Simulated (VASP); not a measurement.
Here is a VASP 6.6.1 calculation.

File INCAR:

```
ALGO = Normal
EDIFF = 1E-6
ENCUT = 1300
GGA_COMPAT = F
ISIF = 2
ISMEAR = -1
LASPH = T
LCHARG = F
LREAL = F
LWAVE = F
NBANDS = 26
NELM = 120
PREC = Accurate
SIGMA = 0.05
```

Contents of KPOINTS:

```
k-points
0
Gamma
  12 12 4
```

Contents of POSCAR:

```
C
1.0
    2.5388031358      0.0000000000      0.0000000000
   -1.2694015679      2.1986680108      0.0000000000
    0.0000000000      0.0000000000      8.2916519209
C
8
Direct
    0.6666666667      0.3333333333      0.8437500000
    0.3333333333      0.6666666667      0.3437500000
    0.6666666667      0.3333333333      0.6562500000
    0.3333333333      0.6666666667      0.1562500000
    0.0000000000      0.0000000000      0.9062500000
    0.0000000000      0.0000000000      0.4062500000
    0.0000000000      0.0000000000      0.5937500000
    0.0000000000      0.0000000000      0.0937500000
```

Potentials or basis: VASP PAW LDA potentials, release 64 (C_h).

Launch:

```bash
$ cat potpaw_LDA.64/C_h/POTCAR > POTCAR
$ mpirun -np 1 vasp_std > vasp.out
```

Question: Estimate the band gap on the k mesh.

Answer: 4.33 eV (least direct gap 5.09 eV).

Question: What does it give for the largest force?

Answer: 0.319 eV/Å.

Question: What does it give for the pressure?

Answer: -19.8 GPa.

Forces in eV/Å, atoms in the order of the input:
```
C    0.000  0.000  0.315
C    0.000  0.000  0.315
C    0.000  0.000 -0.315
C    0.000  0.000 -0.315
C    0.000  0.000  0.319
C    0.000  0.000  0.319
C    0.000  0.000 -0.319
C    0.000  0.000 -0.319
```

Caveat: the stress differs along the axes, from -24 to -12 GPa. A k mesh can miss the band edges.

Time and hardware: the LDA single point behind this (8 atoms in its input) took 2.1 min of wall time on one MPI rank of Intel Xeon Platinum 8488C (Sapphire Rapids). The host was shared, so the time is rough.
